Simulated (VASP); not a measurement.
Crystal: Ta.

```
Ta
1.0
     2.86010    0.00000    0.00000
    -0.95337    2.69653    0.00000
    -0.95337   -1.34826    2.33526
Ta
1
Cartesian
  0.0000 0.0000 0.0000
```

```yaml
Program: VASP 6.6.1
Task: relaxation of volume and atoms at fixed shape
Functional: LDA
Potentials_or_basis: VASP PAW LDA potentials, release 64 (Ta_pv)
Cutoff: 500 eV
k_mesh: 17 × 17 × 17
Occupations: gaussian, width 0.02 eV
Spin: no spin polarisation
```

At the start: pressure -8.3 GPa; volume 18.01 Å³/atom.

How do energy, volume and symmetry change on relaxing?

Over 4 steps the energy falls by 19.3 meV/atom and the volume is 17.30 Å³/atom (-3.9 %); space group Im-3m (No. 229, to 0.1 Å) before and after.

Step by step:
```csv
step,energy change (eV),largest force (eV/Å),pressure (GPa),volume (Å³)
1,0.0000,0.0000,-8.34,18.01
2,0.1046,0.0000,25.71,15.68
3,-0.0192,0.0000,-0.51,17.34
4,-0.0193,0.0000,-0.01,17.30
```

Final structure:
```
Ta
1.0
     2.82216    0.00000    0.00000
    -0.94072    2.66076    0.00000
    -0.94072   -1.33038    2.30429
Ta
1
Direct
  0.00000 0.00000 0.00000
```

Time and hardware: the LDA cell relaxation behind this took 40 s (wall time) on one MPI rank of Intel Xeon (Emerald Rapids). Launch command: `mpirun -np 1 vasp_std > vasp.out`. The host was shared, so the time is rough.
